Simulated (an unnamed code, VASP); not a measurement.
Ge5As in VASP and in the unnamed code

The input INCAR:

```
SYSTEM = Ge5As
ALGO = Normal ; EDIFF = 1E-7
EDIFFG = -0.04 ; ENCUT = 550
GGA = PE ; GGA_COMPAT = .False.
IBRION = 2 ; ISIF = 3
ISMEAR = 0 ; LASPH = .True.
LCHARG = .False. ; LREAL = .False.
LWAVE = .False. ; NELM = 120
NELMIN = 4 ; NSW = 90
PREC = Accurate ; SIGMA = 0.1
```

The input KPOINTS:

```
k-points
0
Gamma
  3 3 3
  0 0 0
```

The input POSCAR:

```
Ge5As
1.0
    3.2238599400      1.8612964000      3.8712807000
   -3.2238599400      1.8612964000      3.8712807000
    0.0000000000     -3.7225928000      3.8712807000
Ge As
5 1
Direct
    0.1810759000      0.1810759000      0.1810759000
    0.8189241000      0.8189241000      0.8189241000
    0.0000000000      0.0000000000      0.5000000000
    0.5000000000      0.0000000000      0.0000000000
    0.0000000000      0.5000000000      0.0000000000
    0.0000000000      0.0000000000      0.0000000000
```

Input for the unnamed code:

```yaml
crystal:
  lattice:
    - [3.22385994, 1.8612964, 3.8712807]
    - [-3.22385994, 1.8612964, 3.8712807]
    - [0.0, -3.7225928, 3.8712807]
  atoms:
    - { symbol: Ge, position: [0.1810759, 0.1810759, 0.1810759] }
    - { symbol: Ge, position: [0.8189241, 0.8189241, 0.8189241] }
    - { symbol: Ge, position: [0.0, 0.0, 0.5] }
    - { symbol: Ge, position: [0.5, 0.0, 0.0] }
    - { symbol: Ge, position: [0.0, 0.5, 0.0] }
    - { symbol: As, position: [0.0, 0.0, 0.0] }
basis:
  ecutwfc: 420
kpoints:
  mp_grid: { grid: [3, 3, 3] }
hamiltonian:
  xc: pbe
scf:
  occupations: { method: gaussian, width: 0.1 }
  lower_state_search: "off"
output:
  forces: true
  stress: true
  eigenvalues: true
relax:
  adjacent_minimum: "off"
  f_tol: 0.04
  max_steps: 70
  cell: { stress_tol: 0.4 }
```

Alike in both runs: task relaxation of cell and atoms; functional PBE; k mesh 3 × 3 × 3; occupations gaussian, width 0.1 eV; no spin polarisation.

```csv
,VASP,unnamed code
version,VASP 6.6.1,unnamed code
potentials or method,"VASP PAW PBE potentials, release 64 (Ge_d, As_d)","scalar-relativistic, plane waves, PAW"
plane-wave cutoff (eV),550,420
valence electrons in the cell,85,85
```

|  | VASP | unnamed code | unnamed code less VASP |
| --- | --- | --- | --- |
| gap on the k mesh at the Fermi level, each at its own relaxed structure (eV) | none | none | - |
| relaxed volume (Å³/atom) | 24.61 | 22.27 | -2.343 |
| relaxed length of the cell vector where the two differ most in proportion (Å) | 5.336 | 5.376 | +0.0394 |

A gap of «none» marks a metal or a gap that the smearing closes. One of these differences is far larger than is usual between the two programs; its cause wasn't traced.

The k mesh is coarse, so the values compare programs but aren't converged.

Cost of the runs:

- unnamed code: 51 s of wall time on 1 thread of an Intel Xeon Platinum 8488C (Sapphire Rapids), started by `dft run input.yaml --threads 1 --pin off --max-ram 2560MiB --backend cpu --events-out ev --progress --plain --runs-dir out`.

Each time is that of a single run on a shared host, so it is rough. The unnamed code's time covers its whole relaxation, of 15 steps. The unnamed code was a development build.
